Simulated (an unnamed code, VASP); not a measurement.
AlGa3Sb2: VASP beside the unnamed code

File INCAR:

```
ALGO = Normal
EDIFF = 1E-7
EDIFFG = -0.001
ENCUT = 500
GGA = PE
GGA_COMPAT = False
IBRION = 2
ISIF = 3
ISMEAR = 0
LASPH = True
LCHARG = False
LREAL = False
LWAVE = False
NELM = 120
NELMIN = 4
NSW = 80
PREC = Accurate
SIGMA = 0.1
```

The input KPOINTS:

```
k-points
0
Gamma
  12 12 4
```

The input POSCAR:

```
AlGa3Sb2
1.0
    4.1205230882      0.0000000000      0.0000000000
   -2.0602615441      3.5684776713      0.0000000000
    0.0000000000      0.0000000000      9.6288269835
Al Ga Sb
1 3 2
Direct
    0.3333333333      0.6666666667      0.5860217933
    0.6666666667      0.3333333333      0.4208167395
    0.6666666667      0.3333333333      0.0837463965
    0.3333333333      0.6666666667      0.9190794931
    0.0000000000      0.0000000000      0.7401155593
    0.0000000000      0.0000000000      0.2502200282
```

Input for the unnamed code:

```yaml
crystal:
  lattice:
    - [4.1205230882, 0.0, 0.0]
    - [-2.0602615441, 3.5684776713, 0.0]
    - [0.0, 0.0, 9.6288269835]
  atoms:
    - { symbol: Al, position: [0.3333333333, 0.6666666667, 0.5860217933] }
    - { symbol: Ga, position: [0.6666666667, 0.3333333333, 0.4208167395] }
    - { symbol: Ga, position: [0.6666666667, 0.3333333333, 0.0837463965] }
    - { symbol: Ga, position: [0.3333333333, 0.6666666667, 0.9190794931] }
    - { symbol: Sb, position: [0.0, 0.0, 0.7401155593] }
    - { symbol: Sb, position: [0.0, 0.0, 0.2502200282] }
basis:
  ecutwfc: 420
kpoints:
  mp_grid: { grid: [12, 12, 4] }
hamiltonian:
  xc: pbe
scf:
  occupations: { method: gaussian, width: 0.1 }
output:
  forces: true
  stress: true
  eigenvalues: true
relax:
  adjacent_minimum: "off"
  f_tol: 0.001
  max_steps: 60
  cell: { stress_tol: 0.01 }
```

Alike in both runs: task relaxation of cell and atoms; functional PBE; k mesh 12 × 12 × 4; occupations gaussian, width 0.1 eV; no spin polarisation.

```csv
,VASP,unnamed code
version,VASP 6.6.1,unnamed code
potentials or method,"VASP PAW PBE potentials, release 64 (Al, Ga_d, Sb), cutoff 500 eV","scalar-relativistic, plane waves, PAW"
valence electrons in the cell,52,72
```

The unnamed code gave:

| Property | Result |
| --- | --- |
| gap on the k mesh at the Fermi level, each at its own relaxed structure (eV) | none |
| relaxed volume (Å³/atom) | 23.60 |
| relaxed cell length with the largest relative difference (Å) | 4.120 |

Problem. Which values does VASP return?

Solution. gap on the k mesh at the Fermi level, each at its own relaxed structure (eV): none; relaxed volume (Å³/atom): 23.62; relaxed cell length with the largest relative difference (Å): 4.122.

A gap of «none» marks a metal or a gap that the smearing closes. VASP's potentials hold 52 valence electrons a cell and the unnamed code's 72, so a difference there can come from the potentials and not from the codes.

Neither program's run includes spin-orbit coupling.

Run times:

|  | VASP | unnamed code |
| --- | --- | --- |
| wall time | not given | 42 s |
| run on | 1 core | 3 threads |
| processor | Intel Xeon Platinum 8559C (Emerald Rapids) | Arm Neoverse V2 |
| launch command | `mpirun -np 1 vasp_std > vasp.out` | `dft run input.yaml --threads 3 --pin off --max-ram 7680MiB --backend cpu --events-out ev --progress --plain --runs-dir out` |

Each time is that of a single run on a host shared with other jobs, which can slow it. The unnamed code's time covers its whole relaxation, of 3 steps. The unnamed code was a development build.
